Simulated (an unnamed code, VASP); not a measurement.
Two plane-wave programs on RbCdCO3F

```
Rb Cd C O F
1.0
     5.13022    0.00000    0.00000
    -2.56511    4.44290    0.00000
     0.00000    0.00000    4.58947
Rb Cd C O F
1 1 1 3 1
Cartesian
  0.0000 0.0000 0.0000
  2.5651 1.4810 2.2947
  0.0000 2.9619 2.2947
  0.0000 1.6713 2.2947
  -1.1178 3.6073 2.2947
  1.1178 3.6073 2.2947
  2.5651 1.4810 0.0000
```

Alike in both runs: functional PBE; dispersion D3(BJ); k mesh 6 × 6 × 6; occupations gaussian, width 0.02 eV; no spin polarisation.

The unnamed code relaxed the structure, and its values are those at the end. VASP's run is a single point on that final structure, the one shown.

```csv
,VASP,unnamed code
version,VASP 6.6.1,unnamed code
potentials or method,"VASP PAW PBE potentials, release 64 (Rb_sv, Cd_sv_GW, C, O, F)","scalar-relativistic, plane waves, PAW"
plane-wave cutoff (eV),700,420
valence electrons in the cell,58,58
```

The unnamed code gave:

| Quantity | Value |
| --- | --- |
| gap on the k mesh at the Fermi level (eV) | 1.68 |
| least direct gap on the mesh (eV) | 1.69 |
| pressure (GPa) | 0.0 |
| rms of the force components (eV/Å) | 0.001 |

Task: Which values does VASP return?

Result: gap on the k mesh at the Fermi level (eV): 1.68; least direct gap on the mesh (eV): 1.68; pressure (GPa): 0.2; rms of the force components (eV/Å): 0.097.

Time and hardware:

- unnamed code: 41 s of wall time on 2 threads of an Intel Xeon Platinum 8259CL (Skylake/Cascade Lake), started by `dft run input.yaml --threads 2 --pin off --max-ram 5120MiB --backend cpu --events-out ev --progress --plain --runs-dir out`.

Each time is that of a single run on a shared host, so it is rough. The unnamed code's time covers its whole relaxation, of 8 steps. The unnamed code was a development build.
